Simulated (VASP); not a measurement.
# MgC2 (Fm-3m) in VASP: a series of runs

Runs on MgC2. Level: PBE. Tasks: single point, relaxation of cell and atoms.

All numbers are computed with VASP 6.6.1; they aren't measurements. Logs are shortened: lines on timing, memory, paths and dates and some standing lists are left out, and cuts for length are marked.

## Step 1: The cell of the first run

Symmetry: Fm-3m, No. 225, cubic system. The conventional cell has a = 5.116 Å, b = 5.116 Å, c = 5.116 Å, α = 90.00°, β = 90.00°, γ = 90.00°. Within 2.9 Å of Mg (site symmetry m-3m) lie 8 C at 2.22 Å. C (site symmetry -43m) has 4 Mg at 2.22 Å and 6 C at 2.56 Å within 2.9 Å.

## Step 2: Single point, PBE

Contents of INCAR:

```
SYSTEM = MgC2
PREC = Accurate
ENCUT = 600
EDIFF = 1E-6
ISMEAR = 0
SIGMA = 0.01
LREAL = .FALSE.
LASPH = .TRUE.
NELM = 120
ALGO = Normal
ISIF = 2
LWAVE = .FALSE.
LCHARG = .FALSE.
GGA = PE
NBANDS = 12
GGA_COMPAT = .FALSE.
```

Contents of KPOINTS:

```
Automatic mesh
0
G
  6 6 6
  0 0 0
```

Contents of POSCAR:

```
MgC2
1.0
    0.0000000000      2.5581277903      2.5581277903
    2.5581277903      0.0000000000      2.5581277903
    2.5581277903      2.5581277903      0.0000000000
Mg C
1 2
Direct
    0.0000000000      0.0000000000      0.0000000000
    0.2500000000      0.2500000000      0.2500000000
    0.7500000000      0.7500000000      0.7500000000
```

Potentials or basis: VASP PAW PBE potentials, release 64 (Mg, C).

Command:

```console
$ cat potpaw_PBE.64/Mg/POTCAR potpaw_PBE.64/C/POTCAR > POTCAR
$ mpirun -np 1 vasp_std > vasp.out
```

OUTCAR:

```text
SYSTEM = MgC2
   PREC = Accurate
   ENCUT = 600
   EDIFF = 1E-6
   ISMEAR = 0
   LREAL = .FALSE.
   LASPH = .TRUE.
   NELM = 120
   ISIF = 2
   GGA = PE

 ion  position               nearest neighbor table
   1  0.000  0.000  0.000-   3 2.22   3 2.22   3 2.22   2 2.22   3 2.22   2 2.22   2 2.22   2 2.22

   2  0.250  0.250  0.250-   1 2.22   1 2.22   1 2.22   1 2.22
   3  0.750  0.750  0.750-   1 2.22   1 2.22   1 2.22   1 2.22

  LATTYP: Found a face centered cubic cell.
 ALAT       =     5.1162555806

  Lattice vectors:

 A1 = (   0.0000000000,   2.5581277903,   2.5581277903)
 A2 = (   2.5581277903,   0.0000000000,   2.5581277903)
 A3 = (   2.5581277903,   2.5581277903,   0.0000000000)

Analysis of symmetry for initial positions (statically):
=====================================================================
 Subroutine PRICEL returns:
 Original cell was already a primitive cell.

 Routine SETGRP: Setting up the symmetry group for a
 face centered cubic supercell.

 Subroutine GETGRP returns: Found 48 space group operations
 (whereof 48 operations were pure point group operations)
 out of a pool of 48 trial point group operations.

The static configuration has the point symmetry O_h .

Analysis of symmetry for dynamics (positions and initial velocities):
=====================================================================
 Subroutine PRICEL returns:
 Original cell was already a primitive cell.

 Routine SETGRP: Setting up the symmetry group for a
 face centered cubic supercell.

 Subroutine GETGRP returns: Found 48 space group operations
 (whereof 48 operations were pure point group operations)
 out of a pool of 48 trial point group operations.

The dynamic configuration has the point symmetry O_h .

 Subroutine INISYM returns: Found 48 space group operations
 (whereof 48 operations are pure point group operations),
 and found     1 'primitive' translations

----------------------------------------------------------------------------------------

                                     Primitive cell

  volume of cell :      33.4809

  direct lattice vectors                    reciprocal lattice vectors
     0.000000000  2.558127790  2.558127790    -0.195455443  0.195455443  0.195455443
     2.558127790  0.000000000  2.558127790     0.195455443 -0.195455443  0.195455443
     2.558127790  2.558127790  0.000000000     0.195455443  0.195455443 -0.195455443

  length of vectors
     3.617739015  3.617739015  3.617739015     0.338538758  0.338538758  0.338538758

  position of ions in fractional coordinates (direct lattice)
     0.000000000  0.000000000  0.000000000
     0.250000000  0.250000000  0.250000000
     0.750000000  0.750000000  0.750000000

  ion indices of the primitive-cell ions
   primitive index   ion index
                 1           1
                 2           2
                 3           3

----------------------------------------------------------------------------------------

 KPOINTS: Automatic mesh

Automatic generation of k-mesh.
 Grid dimensions read from file:
 generate k-points for:    6    6    6

 Generating k-lattice:

  Cartesian coordinates                     Fractional coordinates (reciprocal lattice)
    -0.032575907  0.032575907  0.032575907     0.166666667  0.000000000  0.000000000
     0.032575907 -0.032575907  0.032575907     0.000000000  0.166666667  0.000000000
     0.032575907  0.032575907 -0.032575907     0.000000000  0.000000000  0.166666667

  Length of vectors
     0.056423126  0.056423126  0.056423126

  Shift w.r.t. Gamma in fractional coordinates (k-lattice)
     0.000000000  0.000000000  0.000000000

 Subroutine IBZKPT returns following result:
 ===========================================

 Found     16 irreducible k-points:

 Following reciprocal coordinates:
            Coordinates               Weight
  0.000000  0.000000  0.000000      1.000000
  0.166667  0.000000  0.000000      8.000000
  0.333333  0.000000  0.000000      8.000000
  0.500000  0.000000  0.000000      4.000000
  0.166667  0.166667  0.000000      6.000000
  0.333333  0.166667  0.000000     24.000000
[... 8 lines left out ...]
 -0.333333  0.333333  0.166667     24.000000
 -0.333333  0.500000  0.166667     12.000000
   k-points           NKPTS =     16   k-points in BZ     NKDIM =     16   number of bands    NBANDS=     12
   number of dos      NEDOS =    301   number of ions     NIONS =      3
   total plane-waves  NPLWV =  27000
   dimension x,y,z NGX =    30 NGY =   30 NGZ =   30
   dimension x,y,z NGXF=    60 NGYF=   60 NGZF=   60
   ions per type =               1   2
   NGX,Y,Z   is equivalent  to a cutoff of  13.79, 13.79, 13.79 a.u.
   NGXF,Y,Z  is equivalent  to a cutoff of  27.57, 27.57, 27.57 a.u.
 SYSTEM =  MgC2
   PREC   = accura    normal or accurate (medium, high low for compatibility)
   ISTART =      0    job   : 0-new  1-cont  2-samecut
   ICHARG =      2    charge: 1-file 2-atom 10-const
   ISPIN  =      1    spin polarized calculation?
   LNONCOLLINEAR =      F non collinear calculations
   LSORBIT =      F    spin-orbit coupling
   LASPH  =      T    aspherical Exc in radial PAW
   ENCUT  =  600.0 eV  44.10 Ry    6.64 a.u.   7.23  7.23  7.23*2*pi/ulx,y,z
   NELM   =    120;   NELMIN=  2; NELMDL= -5     # of ELM steps
   EDIFF  = 0.1E-05   stopping-criterion for ELM
   LREAL  =      F    real-space projection
   EDIFFG = 0.1E-04   stopping-criterion for IOM
   NSW    =      0    number of steps for IOM
   IBRION =     -1    ionic relax: 0-MD 1-quasi-New 2-CG
   NFREE  =      0    steps in history (QN), initial steepest desc. (CG)
   ISIF   =      2    stress and relaxation
   ISYM   =      2    0-nonsym 1-usesym 2-fastsym
   POTIM  = 0.5000    time-step for ionic-motion
   TEBEG  =    0.0;   TEEND  =   0.0 temperature during run
   PSTRESS=    0.0 pullay stress
   NELECT =      10.0000    total number of electrons
   NUPDOWN=      -1.0000    fix difference up-down
   EMIN   =  10.00;   EMAX   =-10.00  energy-range for DOS
   EFERMI =   0.00;   METHOD = LEGACY
   ISMEAR =     0;   SIGMA  =   0.01  broadening in eV -4-tet -1-fermi 0-gaus
   EFERMI_NEDOS =   21; number of points for ismear=-14 and -15
   IALGO  =     38    algorithm
   IMIX   =      4    mixing-type and parameters
     AMIX     =   0.40;   BMIX     =  1.00
     AMIX_MAG =   1.60;   BMIX_MAG =  1.00
  volume/ion in A,a.u.               =      11.16        75.31
  Fermi-wavevector in a.u.,A,eV,Ry     =   1.094316  2.067957 16.293339  1.197527
  Thomas-Fermi vector in A             =   2.230618
   LORBIT       =      0    0 simple, 1 ext, 2 COOP (PROOUT), +10 PAW based schemes
   GGA     = PE    functional components
   LHFCALC =     F    Hartree Fock is set to
   AEXX    =    0.0000 exact exchange contribution
   IVDW    =     0    specifies the selected vdW correction
   LEPSILON=     F    determine dielectric tensor
   LRPA    =     F    only Hartree local field effects (RPA)
 non-spin polarized calculation
 Gauss-broadening in eV      SIGMA  =   0.01
  energy-cutoff  :      600.00
  volume of cell :       33.48
 maximum number of plane-waves:      1139
 NGX is ok and might be reduce to    30

 number of electron      10.0000000 magnetization

 Free energy of the ion-electron system (eV)
  ---------------------------------------------------
  ext. energy  EPLUGINS =         0.00000000
  ---------------------------------------------------
  free energy    TOTEN  =       -12.75185576 eV

  energy without entropy =      -12.75158975  energy(sigma->0) =      -12.75172276

 E-fermi :   3.4361     XC(G=0): -10.5114

 val. band max:        3.4263990773   @ k =  -0.3333   0.3333   0.1667
 cond. band min:       3.4552115373   @ k =  -0.3333   0.3333   0.1667
 fundamental gap:      0.0288124600
 Fermi energy:         3.4360582082

 k-point     1 :       0.0000    0.0000    0.0000
  band No.  band energies     occupation
      1      -9.5308      2.00000
      2      -1.6830      2.00000
      3       1.9227      2.00000
      4       1.9227      2.00000
      5       1.9227      2.00000
      6       5.9092      0.00000
      7       5.9092      0.00000
      8       5.9092      0.00000
      9      13.0575      0.00000
     10      13.0575      0.00000
     11      13.0575      0.00000
     12      14.6044      0.00000

 k-point     2 :       0.1667    0.0000    0.0000
  band No.  band energies     occupation
      1      -9.1672      2.00000
      2      -2.6344      2.00000
      3       2.0204      2.00000
      4       2.0204      2.00000
      5       2.3647      2.00000
      6       5.3180      0.00000
      7       5.3180      0.00000
      8       5.4213      0.00000
      9      13.0539      0.00000
     10      13.6939      0.00000
     11      13.6939      0.00000
     12      15.3570      0.00000

 k-point     3 :       0.3333    0.0000    0.0000
  band No.  band energies     occupation
      1      -8.1144      2.00000
      2      -4.5267      2.00000
      3       2.3721      2.00000
      4       2.3721      2.00000
      5       2.9626      2.00000
      6       4.1392      0.00000
      7       4.1392      0.00000
      8       4.4599      0.00000
      9      13.9153      0.00000
     10      15.5247      0.00000
     11      15.5247      0.00000
     12      16.3278      0.00000
[... 166 lines left out ...]
 k-point    15 :      -0.3333    0.3333    0.1667
  band No.  band energies     occupation
      1      -5.9976      2.00000
      2      -5.9490      2.00000
      3      -0.3936      2.00000
      4      -0.2271      2.00000
      5       3.4264      1.82806
      6       3.4552      0.00675
      7       6.5648      0.00000
      8       6.8193      0.00000
      9      13.4568      0.00000
     10      14.3663      0.00000
     11      18.9061      0.00000
     12      18.9844      0.00000

 k-point    16 :      -0.3333    0.5000    0.1667
  band No.  band energies     occupation
      1      -6.2450      2.00000
      2      -5.1237      2.00000
      3      -1.4547      2.00000
      4      -0.3564      2.00000
      5       2.0185      2.00000
      6       5.0430      0.00000
      7       6.9672      0.00000
      8       7.5027      0.00000
      9      11.5829      0.00000
     10      15.6694      0.00000
     11      18.9955      0.00000
     12      20.3307      0.00000

------------------------ aborting loop because EDIFF is reached ----------------------------------------

  FORCE on cell =-STRESS in cart. coord.  units (eV):
  Direction    XX          YY          ZZ          XY          YZ          ZX
  --------------------------------------------------------------------------------------
  -------------------------------------------------------------------------------------
  Total       -0.0342523     -0.0342523     -0.0342523     -0.0000000     -0.0000000      0.0000000
  in kB       -1.6390916     -1.6390916     -1.6390916     -0.0000000     -0.0000000      0.0000000
  external PRESSURE =      -1.6390916 kB  Pullay stress =       0.0000000 kB

 VOLUME and BASIS-vectors are now :
 -----------------------------------------------------------------------------
  energy-cutoff  :      600.00
  volume of cell :       33.48
      direct lattice vectors                 reciprocal lattice vectors
     0.000000000  2.558127790  2.558127790    -0.195455443  0.195455443  0.195455443
     2.558127790  0.000000000  2.558127790     0.195455443 -0.195455443  0.195455443
     2.558127790  2.558127790  0.000000000     0.195455443  0.195455443 -0.195455443

 POSITION                                       TOTAL-FORCE (eV/Angst)
 -----------------------------------------------------------------------------------
      0.00000      0.00000      0.00000        -0.000000     -0.000000     -0.000000
      1.27906      1.27906      1.27906        -0.000000     -0.000000     -0.000000
      3.83719      3.83719      3.83719         0.000000      0.000000      0.000000
 -----------------------------------------------------------------------------------
    total drift:                               -0.000000      0.000000      0.000000

  FREE ENERGIE OF THE ION-ELECTRON SYSTEM (eV)
  ---------------------------------------------------
  free  energy   TOTEN  =       -12.7518557609 eV

  energy  without entropy=      -12.7515897511  energy(sigma->0) =      -12.75172276
```

Run time: 8.6 s. Hardware: 1 thread of Intel Xeon 8481C, shared host; peak memory 0.17 GiB.

Results:

```
Free energy            : -12.7519 eV
Pressure               : -0.2 GPa
Band gap on the k mesh : zero (bands 5 and 6 overlap by 0.48 eV)
```

Levels at points of the mesh, in eV from the Fermi level:
```tsv
k point	band 3	band 4	band 5	band 6	band 7	band 8
(0.00, 0.00, 0.00)	-1.51	-1.51	-1.51	2.47	2.47	2.47
(0.50, 0.00, 0.00)	-0.36	-0.36	-0.36	-0.36	-0.02	0.33
(0.50, 0.50, 0.00)	-5.32	-3.08	-3.08	3.34	3.34	4.30
```

(Part 1 of 2 ends here.)

The gap in the log of VASP goes by the Fermi energy; the results here count the filled bands.